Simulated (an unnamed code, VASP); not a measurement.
Au in VASP and in the unnamed code

File INCAR:

```
PREC     = Accurate       # precision mode
ENCUT    = 520            # plane-wave cutoff, eV
EDIFF    = 1E-7           # SCF threshold, eV
ISMEAR   = 0              # smearing method
SIGMA    = 0.1            # smearing width, eV
LREAL    = False          # projectors in reciprocal space
LASPH    = True           # aspherical terms in the spheres
NELM     = 100            # most SCF steps
ALGO     = Normal         # electronic algorithm
ISIF     = 2              # what is computed and relaxed
LWAVE    = False          # write WAVECAR
LCHARG   = False          # write CHGCAR
LDIPOL   = True         
IDIPOL   = 3            
DIPOL    = 0.5 0.5 0.500
GGA      = PS             # functional
NBANDS   = 36             # bands
```

Contents of KPOINTS:

```
regular mesh
0
Gamma
  14 14 1
```

Contents of POSCAR:

```
Au
1.0
    2.8200300622      0.0000000000      0.0000000000
   -1.4100150311      2.5170030989      0.0000000000
    0.0000000000      0.0000000000     24.6013551323
Au
5
Direct
    0.6638639510      0.3277279020      0.3048612550
    0.3361360490      0.6722720980      0.4024306275
    0.6638639510      0.3277279020      0.5000000000
    0.3361360490      0.6722720980      0.5975693725
    0.6638639510      0.3277279020      0.6951387450
```

Input for the unnamed code:

```yaml
crystal:
  lattice:
    - [2.8200300622, 0.0, 0.0]
    - [-1.4100150311, 2.5170030989, 0.0]
    - [0.0, 0.0, 24.6013551323]
  atoms:
    - { symbol: Au, position: [0.663863951, 0.327727902, 0.304861255] }
    - { symbol: Au, position: [0.336136049, 0.672272098, 0.4024306275] }
    - { symbol: Au, position: [0.663863951, 0.327727902, 0.5] }
    - { symbol: Au, position: [0.336136049, 0.672272098, 0.5975693725] }
    - { symbol: Au, position: [0.663863951, 0.327727902, 0.695138745] }
basis:
  ecutwfc: 420
kpoints:
  mp_grid: { grid: [14, 14, 1] }
hamiltonian:
  xc: pbesol
scf:
  occupations: { method: gaussian, width: 0.1 }
  mixing: { preconditioner: none, beta: 0.7 }
  max_iter: 58
output:
  forces: true
  stress: true
  eigenvalues: true
efield:
  axis: 3
  dipole_correction: true
  ramp_width: 0.04
```

Alike in both runs: task single point; functional PBEsol; k mesh 14 × 14 × 1; occupations gaussian, width 0.1 eV; no spin polarisation.

|  | VASP | unnamed code |
| --- | --- | --- |
| version | VASP 6.6.1 | unnamed code |
| potentials or method | VASP PAW PBE potentials, release 64 (Au) | scalar-relativistic, plane waves, PAW |
| plane-wave cutoff (eV) | 520 | 420 |
| valence electrons in the cell | 55 | 95 |

The unnamed code gave:

| Item | Value |
| --- | --- |
| gap on the k mesh at the Fermi level (eV) | none |
| rms of the force components (eV/Å) | 0.048 |

Q: Estimate VASP's values.

A: gap on the k mesh at the Fermi level (eV): none; rms of the force components (eV/Å): 0.047.

VASP's potentials were made for PBE, not for PBEsol. Atom by atom the forces differ by 0.003 eV/Å (rms over components). A gap of «none» marks a metal or a gap that the smearing closes. The functional is the same, so the differences come from potentials, cutoffs and numerics. VASP's potentials hold 55 valence electrons a cell and the unnamed code's 95, so a difference there can come from the potentials and not from the codes.

Neither program's run includes spin-orbit coupling.

Time and hardware:

- unnamed code: 33 s of wall time on 1 thread of an Intel Xeon 6975P-C (Granite Rapids), started by `dft run input.yaml --threads 1 --pin off --max-ram 2560MiB --backend cpu --events-out ev --progress --plain --runs-dir out`.

Each time is that of a single run on a host shared with other jobs, which can slow it. A run may also have computed things that aren't shown. The unnamed code was a development build. These times show the scale of the cost.
